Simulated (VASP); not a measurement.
Set up this calculation in VASP 6.6.1, as the native input.

```
Task                   : single point
Functional             : PBEsol
Potentials or basis    : VASP PAW PBE potentials, release 64 (Zn, O)
Cutoff                 : 520 eV
k mesh                 : 2 × 2 × 2, shifted
Occupations            : gaussian, width 0.02 eV
Spin                   : collinear spin
Dipole correction      : no
Further INCAR settings : LREAL = Auto; ALGO = Normal; EDIFF = 1e-07; NBANDS = 186
```

The structure of Zn18O17 (a cell with a defect) lies in POSCAR:

```
Zn18O17
1.0
    0.0000000000      5.5954191282      5.2139362460
   -4.8457751099     -2.7977095641      5.2139362460
    4.8457751098     -2.7977095642      5.2139362460
Zn O
18 17
Direct
    0.2932660986      0.6263843455      0.6265374467
    0.6113164521      0.6108294184      0.2765390810
    0.2777661407      0.2763698786      0.9445220398
    0.2777626102      0.9442681372      0.2765014514
    0.6112333080      0.2764307767      0.6110169424
    0.9433729981      0.6108506523      0.9445026014
    0.9446985991      0.2777669247      0.2779240123
    0.6111325148      0.9441976137      0.9443696299
    0.9433231781      0.9443320019      0.6110153440
    0.2241552999      0.5571945046      0.2252323678
    0.5401874008      0.5720773016      0.8735640424
    0.2241451602      0.2249842580      0.5574189076
    0.2391506370      0.8731597397      0.8732998421
    0.5546769099      0.2220061216      0.2222341564
    0.8919967394      0.5572117997      0.5573734792
    0.8889480173      0.2220737621      0.8878978041
    0.5403505938      0.8732767222      0.5720894680
    0.8890676247      0.8877530611      0.2221432883
    0.7339944777      0.7384746800      0.4081878104
    0.4053964573      0.4079792419      0.0672281450
    0.4053366970      0.0670173616      0.4081793876
    0.7339312884      0.4080552955      0.7386246298
    0.0750259890      0.7384798012      0.0671771667
    0.0711642022      0.4042031172      0.4044117844
    0.7369328642      0.0700002060      0.0701644422
    0.0749347101      0.0670255215      0.7386570845
    0.3490577323      0.6820528640      0.3570521208
    0.6781277256      0.6798117642      0.0113159525
    0.3490045261      0.3568570833      0.6822699066
    0.3467400740      0.0111495433      0.0112958686
    0.6817302156      0.3481464492      0.3483446256
    0.0237840531      0.6820936405      0.6822493039
    0.0150914170      0.3481743124      0.0149638311
    0.6780724193      0.0111797541      0.6799766221
    0.0151096522      0.0148099430      0.3483425432
```

These files were run (other wordings do the same):

INCAR

```
PREC = Accurate
ENCUT = 520
EDIFF = 1E-7
ISMEAR = 0
SIGMA = 0.02
LREAL = Auto
LASPH = True
NELM = 150
ALGO = Normal
ISIF = 2
LWAVE = False
LCHARG = False
ISPIN = 2
MAGMOM = 0.5 0 0 0 0 0 0 0 0 0 0.5 0 0.5 0 0 0 0.5 0 0 0 0 0 0 0 0 0 0 0 0 0 0 0 0 0 0
LORBIT = 11
GGA = PS
NBANDS = 186
LUSENCCL = False
```

KPOINTS

```
Automatic mesh
0
Gamma
  2 2 2
  0.5 0.5 0.5
```

Potentials or basis: VASP PAW PBE potentials, release 64 (Zn, O).

Launch:

```bash
$ cat potpaw_PBE.64/Zn/POTCAR potpaw_PBE.64/O/POTCAR > POTCAR
$ mpirun -np 1 vasp_std > vasp.out
```

It gave:

* Pressure: -2.2 GPa
* Largest force: 0.064 eV/Å
* Band gap on the k mesh: 2.03 eV
* Net moment: 0.00 μB per cell
* Valence electrons inside the program's atomic spheres: Zn 10.77, 10.85, 10.87, 10.88, 10.75, 10.84 (each value once); O 4.97, 4.98, 4.99 (each value once)

Caveat: the PAW data sets were made with another functional, which shifts forces and pressure a little.

Run time: 6.4 min on 1 × NVIDIA H100 80GB with 1 thread of AMD EPYC 7R13 Processor (Zen 3), on a shared host, peak memory 1.7 GiB.
